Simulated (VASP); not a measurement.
# Mg3TiCu4 (P-43m) in VASP: a series of runs, part 2 of 2

VASP 6.6.1. The steps go on from the part before.

**3. Single point, PBE**

This run uses another cell than the first one, of 24.26 Å³/atom.

File INCAR:

```
  ALGO = Normal
  EDIFF = 1E-6
  ENCUT = 600
  GGA = PE
  GGA_COMPAT = False
  ISIF = 2
  ISMEAR = 0
  LASPH = True
  LCHARG = False
  LREAL = False
  LWAVE = False
  NBANDS = 41
  NELM = 120
  PREC = Accurate
  SIGMA = 0.2
```

File KPOINTS:

```
k-points
0
Gamma
  3 3 3
```

File POSCAR:

```
Mg3TiCu4
1.0
    5.7897232334      0.0000000000      0.0000000000
    0.0000000000      5.7897232334      0.0000000000
    0.0000000000      0.0000000000      5.7897232334
Mg Ti Cu
3 1 4
Direct
    0.0000000000      0.5000000000      0.5000000000
    0.5000000000      0.5000000000      0.0000000000
    0.5000000000      0.0000000000      0.5000000000
    0.0000000000      0.0000000000      0.0000000000
    0.7597500769      0.7597500769      0.2402499231
    0.7597500769      0.2402499231      0.7597500769
    0.2402499231      0.7597500769      0.7597500769
    0.2402499231      0.2402499231      0.2402499231
```

Potentials or basis: VASP PAW PBE potentials, release 64 (Mg, Ti_sv, Cu).

Run with:

```console
$ cat potpaw_PBE.64/Mg/POTCAR potpaw_PBE.64/Ti_sv/POTCAR potpaw_PBE.64/Cu/POTCAR > POTCAR
$ mpirun -np 1 vasp_std > vasp.out
```

OUTCAR:

```text
EDIFF = 1E-6
   ENCUT = 600
   GGA = PE
   ISIF = 2
   ISMEAR = 0
   LASPH = True
   LREAL = False
   NELM = 120
   PREC = Accurate

 ion  position               nearest neighbor table
   1  0.000  0.500  0.500-   5 2.54   6 2.54   7 2.54   8 2.54
   2  0.500  0.500  0.000-   5 2.54   6 2.54   7 2.54   8 2.54
   3  0.500  0.000  0.500-   5 2.54   6 2.54   7 2.54   8 2.54
   4  0.000  0.000  0.000-   5 2.41   6 2.41   7 2.41   8 2.41
   5  0.760  0.760  0.240-   4 2.41   2 2.54   3 2.54   1 2.54
   6  0.760  0.240  0.760-   4 2.41   2 2.54   3 2.54   1 2.54
   7  0.240  0.760  0.760-   4 2.41   2 2.54   3 2.54   1 2.54
   8  0.240  0.240  0.240-   4 2.41   2 2.54   3 2.54   1 2.54

  LATTYP: Found a simple cubic cell.
 ALAT       =     5.7897232334

  Lattice vectors:

 A1 = (   5.7897232334,   0.0000000000,   0.0000000000)
 A2 = (   0.0000000000,   5.7897232334,   0.0000000000)
 A3 = (   0.0000000000,   0.0000000000,   5.7897232334)

Analysis of symmetry for initial positions (statically):
=====================================================================
 Subroutine PRICEL returns:
 Original cell was already a primitive cell.

 Routine SETGRP: Setting up the symmetry group for a
 simple cubic supercell.

 Subroutine GETGRP returns: Found 24 space group operations
 (whereof 24 operations were pure point group operations)
 out of a pool of 48 trial point group operations.

The static configuration has the point symmetry T_d .

Analysis of symmetry for dynamics (positions and initial velocities):
=====================================================================
 Subroutine PRICEL returns:
 Original cell was already a primitive cell.

 Routine SETGRP: Setting up the symmetry group for a
 simple cubic supercell.

[... 117 lines left out ...]
  Fermi-wavevector in a.u.,A,eV,Ry     =   1.119131  2.114851 17.040674  1.252454
  Thomas-Fermi vector in A             =   2.255768
   LORBIT       =      0    0 simple, 1 ext, 2 COOP (PROOUT), +10 PAW based schemes
   GGA     = PE    functional components
   LHFCALC =     F    Hartree Fock is set to
   AEXX    =    0.0000 exact exchange contribution
   IVDW    =     0    specifies the selected vdW correction
   LEPSILON=     F    determine dielectric tensor
   LRPA    =     F    only Hartree local field effects (RPA)
 non-spin polarized calculation
 Gauss-broadening in eV      SIGMA  =   0.20
  energy-cutoff  :      600.00
  volume of cell :      194.08
 maximum number of plane-waves:      6499
 NGX is ok and might be reduce to    48

 number of electron      61.9999977 magnetization

 Free energy of the ion-electron system (eV)
  ---------------------------------------------------
  ext. energy  EPLUGINS =         0.00000000
  ---------------------------------------------------
  free energy    TOTEN  =       -20.73724194 eV

  energy without entropy =      -20.63474906  energy(sigma->0) =      -20.68599550

 E-fermi :   2.1195     XC(G=0):  -8.6841

 val. band max:        1.9673006916   @ k =   0.3333   0.3333   0.0000
 cond. band min:       2.2155075734   @ k =   0.3333   0.0000   0.0000
 fundamental gap:      0.2482068818
 Fermi energy:         2.1194561512

 k-point     1 :       0.0000    0.0000    0.0000
  band No.  band energies     occupation
      1     -55.3162      2.00000
      2     -31.5701      2.00000
      3     -31.5701      2.00000
      4     -31.5701      2.00000
      5      -3.6502      2.00000
      6      -1.0966      2.00000
[... 165 lines left out ...]
     40       6.0404      0.00000
     41       6.1413      0.00000

------------------------ aborting loop because EDIFF is reached ----------------------------------------

  FORCE on cell =-STRESS in cart. coord.  units (eV):
  Direction    XX          YY          ZZ          XY          YZ          ZX
  --------------------------------------------------------------------------------------
  -------------------------------------------------------------------------------------
  Total       -0.1337101     -0.1337101     -0.1337101     -0.0000000     -0.0000000      0.0000000
  in kB       -1.1038278     -1.1038278     -1.1038278     -0.0000000     -0.0000000      0.0000000
  external PRESSURE =      -1.1038278 kB  Pullay stress =       0.0000000 kB

 VOLUME and BASIS-vectors are now :
 -----------------------------------------------------------------------------
  energy-cutoff  :      600.00
  volume of cell :      194.08
      direct lattice vectors                 reciprocal lattice vectors
     5.789723233  0.000000000  0.000000000     0.172719828  0.000000000  0.000000000
     0.000000000  5.789723233  0.000000000     0.000000000  0.172719828  0.000000000
     0.000000000  0.000000000  5.789723233     0.000000000  0.000000000  0.172719828

 POSITION                                       TOTAL-FORCE (eV/Angst)
 -----------------------------------------------------------------------------------
      0.00000      2.89486      2.89486        -0.000000      0.000000     -0.000000
      2.89486      2.89486      0.00000        -0.000000      0.000000     -0.000000
      2.89486      0.00000      2.89486        -0.000000     -0.000000     -0.000000
      0.00000      0.00000      0.00000        -0.000000     -0.000000     -0.000000
      4.39874      4.39874      1.39098        -0.072043     -0.072043      0.072043
      4.39874      1.39098      4.39874        -0.072043      0.072043     -0.072043
      1.39098      4.39874      4.39874         0.072043     -0.072043     -0.072043
      1.39098      1.39098      1.39098         0.072043      0.072043      0.072043
 -----------------------------------------------------------------------------------
    total drift:                               -0.000000     -0.000000      0.000000

  FREE ENERGIE OF THE ION-ELECTRON SYSTEM (eV)
  ---------------------------------------------------
  free  energy   TOTEN  =       -20.7372419350 eV

  energy  without entropy=      -20.6347490608  energy(sigma->0) =      -20.68599550
```

OSZICAR:

```text
N       E                     dE             d eps       ncg     rms          rms(c)
DAV:   1     0.517469227448E+03    0.51747E+03   -0.27892E+04   328   0.189E+03
DAV:   2     0.256872759857E+02   -0.49178E+03   -0.47798E+03   328   0.403E+02
DAV:   3    -0.207145044411E+02   -0.46402E+02   -0.42925E+02   462   0.158E+02
DAV:   4    -0.244566058035E+02   -0.37421E+01   -0.36579E+01   632   0.358E+01
DAV:   5    -0.245209903776E+02   -0.64385E-01   -0.64322E-01   504   0.526E+00    0.153E+01
DAV:   6    -0.242066713904E+02    0.31432E+00   -0.57430E+01   520   0.105E+02    0.153E+01
DAV:   7    -0.222641884968E+02    0.19425E+01   -0.25141E+01   438   0.366E+01    0.757E+00
DAV:   8    -0.208586793662E+02    0.14055E+01   -0.31672E+00   494   0.234E+01    0.300E+00
DAV:   9    -0.212541515810E+02   -0.39547E+00   -0.28280E+00   520   0.859E+00    0.706E+00
DAV:  10    -0.207343034539E+02    0.51985E+00   -0.11887E+00   582   0.972E+00    0.114E+00
DAV:  11    -0.208049597649E+02   -0.70656E-01   -0.11032E-01   461   0.240E+00    0.228E+00
DAV:  12    -0.207366144874E+02    0.68345E-01   -0.15961E-01   548   0.268E+00    0.104E-01
DAV:  13    -0.207372208285E+02   -0.60634E-03   -0.86868E-03   406   0.592E-01    0.416E-02
DAV:  14    -0.207373555518E+02   -0.13472E-03   -0.58324E-04   544   0.236E-01    0.913E-02
DAV:  15    -0.207372441719E+02    0.11138E-03   -0.39091E-04   527   0.206E-01    0.237E-02
DAV:  16    -0.207372422533E+02    0.19185E-05   -0.31019E-05   492   0.427E-02    0.785E-03
DAV:  17    -0.207372419350E+02    0.31833E-06   -0.26983E-06   307   0.949E-03
   1 F= -.20737242E+02 E0= -.20685995E+02  d E =-.102493E+00
```

stdout:

```text
POSCAR found type information on POSCAR MgTiCu
 POSCAR found :  3 types and       8 ions
 scaLAPACK will be used
 LDA part: xc-table for (Slater+PW92), standard interpolation
 POSCAR, INCAR and KPOINTS ok, starting setup
 FFT: planning ... GRIDC
 FFT: planning ... GRID_SOFT
 FFT: planning ... GRID
 WAVECAR not read
 entering main loop
```

It took 92 s on 1 thread of Intel Xeon (Emerald Rapids), shared host; peak memory 0.35 GiB.

Results:

```yaml
Free_energy: -20.7372 eV
Pressure: -0.1 GPa
Largest_force: 0.125 eV/Å
Band_gap_on_the_k_mesh: zero (bands 31 and 32 overlap by 0.27 eV)
```

Forces on the atoms (eV/Å):
```
Mg   0.000  0.000  0.000
Mg   0.000  0.000  0.000
Mg   0.000  0.000  0.000
Ti   0.000  0.000  0.000
Cu  -0.072 -0.072  0.072
Cu  -0.072  0.072 -0.072
Cu   0.072 -0.072 -0.072
Cu   0.072  0.072  0.072
```

Caveat: the k points lie up to 0.36 Å⁻¹ apart.

The gap in the log of VASP goes by the Fermi energy; the results here count the filled bands.